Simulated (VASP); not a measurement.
# C (Fmmm) in VASP: relaxation of cell and atoms with PBE

Aim: the relaxation of cell and atoms of C with PBE.

Program: VASP 6.6.1. These are calculated values, not measurements. Logs are shortened: lines on timing, memory, paths and dates and some standing lists are left out, and cuts for length are marked.

## Step 1: The cell of the first run

The structure is orthorhombic, space group Fmmm (No. 69). The conventional cell has a = 2.466 Å, b = 4.272 Å, c = 8.621 Å, α = 90.00°, β = 90.00°, γ = 90.00°. Within 1.9 Å of C (site symmetry m2m) lie 3 C at 1.42 Å.

The cell was generated, and may not be a known phase.

## Step 2: Relaxation of cell and atoms, PBE

Contents of INCAR:

```
SYSTEM = C
PREC = Accurate
ENCUT = 1300
EDIFF = 1E-7
ISMEAR = 0
SIGMA = 0.02
LREAL = .FALSE.
LASPH = .TRUE.
NELM = 120
ALGO = Normal
ISIF = 3
LWAVE = .FALSE.
LCHARG = .FALSE.
GGA = PE
IBRION = 2
NSW = 100
EDIFFG = -0.01
GGA_COMPAT = .FALSE.
NELMIN = 4
```

Contents of KPOINTS:

```
Automatic mesh
0
G
  14 14 14
  0 0 0
```

Contents of POSCAR:

```
C
1.0
    0.0000000000      2.1360351804      4.3103486597
    1.2332430687      0.0000000000      4.3103486597
    1.2332430687      2.1360351804      0.0000000000
C
2
Direct
    0.1666713241      0.8333286759      0.1666713241
    0.8333286759      0.1666713241      0.8333286759
```

Potentials or basis: VASP PAW PBE potentials, release 64 (C_h).

Run with:

```
$ cat potpaw_PBE.64/C_h/POTCAR > POTCAR
$ mpirun -np 1 vasp_std > vasp.out
```

OUTCAR:

```text
SYSTEM = C
   PREC = Accurate
   ENCUT = 1300
   EDIFF = 1E-7
   ISMEAR = 0
   LREAL = .FALSE.
   LASPH = .TRUE.
   NELM = 120
   ISIF = 3
   GGA = PE
   IBRION = 2
   NSW = 100
   EDIFFG = -0.01
   NELMIN = 4

 ion  position               nearest neighbor table
   1  0.167  0.833  0.167-   2 1.42   2 1.42   2 1.42
   2  0.833  0.167  0.833-   1 1.42   1 1.42   1 1.42

  LATTYP: Found a face centered orthorhombic cell.
 ALAT       =     2.4664861374
 B/A-ratio  =     1.7320471808
 C/A-ratio  =     3.4951330918

  Lattice vectors:

 A1 = (   0.0000000000,   2.1360351804,   4.3103486597)
 A2 = (   1.2332430687,   0.0000000000,   4.3103486597)
 A3 = (   1.2332430687,   2.1360351804,   0.0000000000)

Analysis of symmetry for initial positions (statically):
=====================================================================
 Subroutine PRICEL returns:
 Original cell was already a primitive cell.

 Routine SETGRP: Setting up the symmetry group for a
 face centered orthorhombic supercell.

 Subroutine GETGRP returns: Found  8 space group operations
 (whereof  8 operations were pure point group operations)
 out of a pool of  8 trial point group operations.

The static configuration has the point symmetry D_2h.

Analysis of symmetry for dynamics (positions and initial velocities):
=====================================================================
 Subroutine PRICEL returns:
 Original cell was already a primitive cell.

 Routine SETGRP: Setting up the symmetry group for a
 face centered orthorhombic supercell.

 Subroutine GETGRP returns: Found  8 space group operations
 (whereof  8 operations were pure point group operations)
 out of a pool of  8 trial point group operations.

The dynamic configuration has the point symmetry D_2h.

 Subroutine INISYM returns: Found  8 space group operations
 (whereof  8 operations are pure point group operations),
 and found     1 'primitive' translations

----------------------------------------------------------------------------------------

                                     Primitive cell

  volume of cell :      22.7091

  direct lattice vectors                    reciprocal lattice vectors
     0.000000000  2.136035180  4.310348660    -0.405435078  0.234078542  0.115999897
     1.233243069  0.000000000  4.310348660     0.405435078 -0.234078542  0.115999897
     1.233243069  2.136035180  0.000000000     0.405435078  0.234078542 -0.115999897

  length of vectors
     4.810587476  4.483301689  2.466482264     0.482313531  0.482313531  0.482313531

  position of ions in fractional coordinates (direct lattice)
     0.166671324  0.833328676  0.166671324
     0.833328676  0.166671324  0.833328676

  ion indices of the primitive-cell ions
   primitive index   ion index
                 1           1
                 2           2

----------------------------------------------------------------------------------------

 KPOINTS: Automatic mesh

Automatic generation of k-mesh.
 Grid dimensions read from file:
 generate k-points for:   14   14   14

 Generating k-lattice:

  Cartesian coordinates                     Fractional coordinates (reciprocal lattice)
    -0.028959648  0.016719896  0.008285707     0.071428571 -0.000000000 -0.000000000
     0.028959648 -0.016719896  0.008285707     0.000000000  0.071428571  0.000000000
     0.028959648  0.016719896 -0.008285707     0.000000000  0.000000000  0.071428571

  Length of vectors
     0.034450967  0.034450967  0.034450967

  Shift w.r.t. Gamma in fractional coordinates (k-lattice)
     0.000000000  0.000000000  0.000000000

 Subroutine IBZKPT returns following result:
 ===========================================

 Found    428 irreducible k-points:

 Following reciprocal coordinates:
            Coordinates               Weight
  0.000000  0.000000  0.000000      1.000000
  0.071429 -0.000000  0.000000      8.000000
  0.142857  0.000000  0.000000      8.000000
  0.214286  0.000000 -0.000000      8.000000
  0.285714  0.000000 -0.000000      8.000000
  0.357143 -0.000000 -0.000000      8.000000
[... 16 lines left out ...]
  0.214286  0.142857 -0.000000      8.000000
  0.285714  0.142857 -0.000000      8.000000
 [... further k-points ...]
   k-points           NKPTS =    428   k-points in BZ     NKDIM =    428   number of bands    NBANDS=      8
   number of dos      NEDOS =    301   number of ions     NIONS =      2
   total plane-waves  NPLWV =  97200
   dimension x,y,z NGX =    60 NGY =   54 NGZ =   30
   dimension x,y,z NGXF=   120 NGYF=  108 NGZF=   60
   ions per type =               2
   NGX,Y,Z   is equivalent  to a cutoff of  20.74, 20.02, 20.22 a.u.
   NGXF,Y,Z  is equivalent  to a cutoff of  41.47, 40.05, 40.44 a.u.
 SYSTEM =  C
   PREC   = accura    normal or accurate (medium, high low for compatibility)
   ISTART =      0    job   : 0-new  1-cont  2-samecut
   ICHARG =      2    charge: 1-file 2-atom 10-const
   ISPIN  =      1    spin polarized calculation?
   LNONCOLLINEAR =      F non collinear calculations
   LSORBIT =      F    spin-orbit coupling
   LASPH  =      T    aspherical Exc in radial PAW
   ENCUT  = 1300.0 eV  95.55 Ry    9.77 a.u.  14.14 13.18  7.25*2*pi/ulx,y,z
   NELM   =    120;   NELMIN=  4; NELMDL= -5     # of ELM steps
   EDIFF  = 0.1E-06   stopping-criterion for ELM
   LREAL  =      F    real-space projection
   EDIFFG = -.1E-01   stopping-criterion for IOM
   NSW    =    100    number of steps for IOM
   IBRION =      2    ionic relax: 0-MD 1-quasi-New 2-CG
   NFREE  =      1    steps in history (QN), initial steepest desc. (CG)
   ISIF   =      3    stress and relaxation
   ISYM   =      2    0-nonsym 1-usesym 2-fastsym
   POTIM  = 0.5000    time-step for ionic-motion
   TEBEG  =    0.0;   TEEND  =   0.0 temperature during run
   PSTRESS=    0.0 pullay stress
   NELECT =       8.0000    total number of electrons
   NUPDOWN=      -1.0000    fix difference up-down
   EMIN   =  10.00;   EMAX   =-10.00  energy-range for DOS
   EFERMI =   0.00;   METHOD = LEGACY
   ISMEAR =     0;   SIGMA  =   0.02  broadening in eV -4-tet -1-fermi 0-gaus
   EFERMI_NEDOS =   21; number of points for ismear=-14 and -15
   IALGO  =     38    algorithm
   IMIX   =      4    mixing-type and parameters
     AMIX     =   0.40;   BMIX     =  1.00
     AMIX_MAG =   1.60;   BMIX_MAG =  1.00
  volume/ion in A,a.u.               =      11.35        76.62
  Fermi-wavevector in a.u.,A,eV,Ry     =   1.156214  2.184928 18.188697  1.336831
  Thomas-Fermi vector in A             =   2.292836
   LORBIT       =      0    0 simple, 1 ext, 2 COOP (PROOUT), +10 PAW based schemes
   GGA     = PE    functional components
   LHFCALC =     F    Hartree Fock is set to
   AEXX    =    0.0000 exact exchange contribution
   IVDW    =     0    specifies the selected vdW correction
   LEPSILON=     F    determine dielectric tensor
   LRPA    =     F    only Hartree local field effects (RPA)
 conjugate gradient relaxation of ions
 non-spin polarized calculation
 Gauss-broadening in eV      SIGMA  =   0.02
  energy-cutoff  :     1300.00
  volume of cell :       22.71
 maximum number of plane-waves:      2454
 NGX is ok and might be reduce to    60

--------------------------------------- Ionic step        1  -------------------------------------------

 number of electron       8.0000000 magnetization

 Free energy of the ion-electron system (eV)
  ---------------------------------------------------
  ext. energy  EPLUGINS =         0.00000000
  ---------------------------------------------------
  free energy    TOTEN  =       -18.49058135 eV

  energy without entropy =      -18.49058135  energy(sigma->0) =      -18.49058135

------------------------ aborting loop because EDIFF is reached ----------------------------------------

  FORCE on cell =-STRESS in cart. coord.  units (eV):
  Direction    XX          YY          ZZ          XY          YZ          ZX
  --------------------------------------------------------------------------------------
  -------------------------------------------------------------------------------------
  Total       -0.0303426     -0.0302639     -0.0106876      0.0000000      0.0000000      0.0000000
  in kB       -2.1407416     -2.1351870     -0.7540325      0.0000000      0.0000000      0.0000000
  external PRESSURE =      -1.6766537 kB  Pullay stress =       0.0000000 kB

 VOLUME and BASIS-vectors are now :
 -----------------------------------------------------------------------------
  energy-cutoff  :     1300.00
  volume of cell :       22.71
      direct lattice vectors                 reciprocal lattice vectors
     0.000000000  2.136035180  4.310348660    -0.405435078  0.234078542  0.115999897
     1.233243069  0.000000000  4.310348660     0.405435078 -0.234078542  0.115999897
     1.233243069  2.136035180  0.000000000     0.405435078  0.234078542 -0.115999897
[... 37 lines left out ...]
 POSITION                                       TOTAL-FORCE (eV/Angst)
 -----------------------------------------------------------------------------------
      1.23234      0.71151      4.30924         0.000000      0.000561      0.000000
      1.23234      3.55745      4.30924         0.000000     -0.000561      0.000000
 -----------------------------------------------------------------------------------
    total drift:                                0.000000      0.000000      0.000000

  FREE ENERGIE OF THE ION-ELECTRON SYSTEM (eV)
  ---------------------------------------------------
  free  energy   TOTEN  =       -18.4905564834 eV

  energy  without entropy=      -18.4905564834  energy(sigma->0) =      -18.49055648

--------------------------------------- Ionic step        3  -------------------------------------------

 number of electron       8.0000000 magnetization

 Free energy of the ion-electron system (eV)
  ---------------------------------------------------
  ext. energy  EPLUGINS =         0.00000000
  ---------------------------------------------------
  free energy    TOTEN  =       -18.49058933 eV

  energy without entropy =      -18.49058933  energy(sigma->0) =      -18.49058933

 E-fermi :   2.9562     XC(G=0):  -8.7176

 val. band max:        2.8391638139   @ k =   0.5000  -0.1429   0.3571
 cond. band min:       3.8791918150   @ k =  -0.0714   0.2857   0.2857
 fundamental gap:      1.0400280011
 Fermi energy:         2.9562375406

 k-point     1 :       0.0000    0.0000    0.0000
  band No.  band energies     occupation
      1     -16.2106      2.00000
      2      -4.0584      2.00000
      3       0.2754      2.00000
      4       0.2757      2.00000
      5       6.3818      0.00000
      6      11.6420      0.00000
      7      11.6490      0.00000
      8      14.7522      0.00000

 k-point     2 :       0.0714   -0.0000    0.0000
  band No.  band energies     occupation
      1     -16.0895      2.00000
      2      -3.9220      2.00000
      3      -0.2082      2.00000
      4       0.0226      2.00000
      5       6.5663      0.00000
      6      11.7042      0.00000
      7      12.1588      0.00000
      8      14.3312      0.00000
[... 221 lines left out ...]
 k-point    23 :       0.2143    0.1429   -0.0000
  band No.  band energies     occupation
      1     -16.0810      2.00000
      2      -4.0495      2.00000
      3      -0.2087      2.00000
      4       0.0226      2.00000
      5       7.1859      0.00000
      6      11.7021      0.00000
      7      12.1588      0.00000
      8      14.3374      0.00000

 k-point    24 :       0.2857    0.1429   -0.0000
  band No.  band energies     occupation
      1     -15.7170      2.00000
      2      -3.6695      2.00000
      3      -1.4760      2.00000
      4      -0.6045      2.00000
      5       7.9162      0.00000
      6      11.7033      0.00000
      7      13.1882      0.00000
      8      13.5618      0.00000

 [... further k-points ...]

------------------------ aborting loop because EDIFF is reached ----------------------------------------

  FORCE on cell =-STRESS in cart. coord.  units (eV):
  Direction    XX          YY          ZZ          XY          YZ          ZX
  --------------------------------------------------------------------------------------
  -------------------------------------------------------------------------------------
  Total        0.0029118      0.0030279     -0.0105626     -0.0000000      0.0000000      0.0000000
  in kB        0.2055549      0.2137476     -0.7456419     -0.0000000      0.0000000      0.0000000
  external PRESSURE =      -0.1087798 kB  Pullay stress =       0.0000000 kB

 VOLUME and BASIS-vectors are now :
 -----------------------------------------------------------------------------
  energy-cutoff  :     1300.00
  volume of cell :       22.70
      direct lattice vectors                 reciprocal lattice vectors
     0.000000000  2.135517858  4.309980005    -0.405533549  0.234135246  0.116009819
     1.232943615 -0.000000000  4.309980005     0.405533549 -0.234135246  0.116009819
     1.232943615  2.135517858  0.000000000     0.405533549  0.234135246 -0.116009819

 POSITION                                       TOTAL-FORCE (eV/Angst)
 -----------------------------------------------------------------------------------
      1.23294      0.71186      4.30998         0.000000      0.000094      0.000000
      1.23294      3.55918      4.30998         0.000000     -0.000094      0.000000
 -----------------------------------------------------------------------------------
    total drift:                               -0.000000     -0.000000      0.000000

  FREE ENERGIE OF THE ION-ELECTRON SYSTEM (eV)
  ---------------------------------------------------
  free  energy   TOTEN  =       -18.4905893328 eV

  energy  without entropy=      -18.4905893328  energy(sigma->0) =      -18.49058933

 reached required accuracy - stopping structural energy minimisation
```

Run time: 8.5 min. Hardware: 1 thread of Intel Xeon Platinum 8375C at 2.90GHz (Ice Lake), shared host; peak memory 0.49 GiB.

What came out:

```yaml
Free_energy: -18.4906 eV
Relaxed_volume: 11.35 Å³/atom
Relaxed_cell: a = 4.810 Å, b = 4.483 Å, c = 2.466 Å, α = 82.10°, β = 67.39°, γ = 30.52°
Space_group_after_relaxing_to_0.1_Å: Fmmm (No. 69)
Energy_gained_by_relaxing: 0.0 meV/atom
Ionic_steps: 3
Pressure_after_relaxing: 0.0 GPa
```

Stress tensor (GPa, compression positive):
```
 0.02  0.00  0.00
 0.00  0.02  0.00
 0.00  0.00 -0.07
```

Final structure:
```
C
1.0
     0.00000    2.13552    4.30998
     1.23294    0.00000    4.30998
     1.23294    2.13552    0.00000
C
2
Direct
  0.16667 0.83333 0.16667
  0.83333 0.16667 0.83333
```

Caveat: this functional lacks dispersion, which binds layers or chains, so the pressure and a relaxed spacing across them are unreliable.
